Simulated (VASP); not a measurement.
A run of VASP 6.6.1 is set up as follows.

File INCAR:

```
SYSTEM = Sn
PREC = Accurate
ENCUT = 520
EDIFF = 1E-6
ISMEAR = -1
SIGMA = 0.03
LREAL = .False.
LASPH = .True.
NELM = 80
ALGO = Normal
ISIF = 2
LWAVE = .False.
LCHARG = .True.
GGA = PE
LELF = .True.
LVHAR = .True.
NBANDS = 13
```

Contents of KPOINTS:

```
regular mesh
0
Gamma
  15 15 15
  0 0 0
```

The input POSCAR:

```
Sn
1.0
   -1.8648440022      1.8648440022      1.8648440022
    1.8648440022     -1.8648440022      1.8648440022
    1.8648440022      1.8648440022     -1.8648440022
Sn
1
Direct
    0.0000000000      0.0000000000      0.0000000000
```

Potentials or basis: VASP PAW PBE potentials, release 64 (Sn_d).

Launch:

```sh
$ cat potpaw_PBE.64/Sn_d/POTCAR > POTCAR
$ mpirun -np 1 vasp_std > vasp.out
```

(1) Estimate the band gap on the k mesh.

(2) Predict the pressure.

## Answers

(1) zero (bands 7 and 8 overlap by 11.03 eV).

(2) 3.2 GPa.

Caveat: the cell stands under pressure; spin-orbit coupling is left out, which moves the levels of the heavy elements.

Time and hardware: the PBE single point behind this took 14 s of wall time on one MPI rank of Intel Xeon Platinum 8259CL (Skylake/Cascade Lake). The host was shared, so the time is rough.
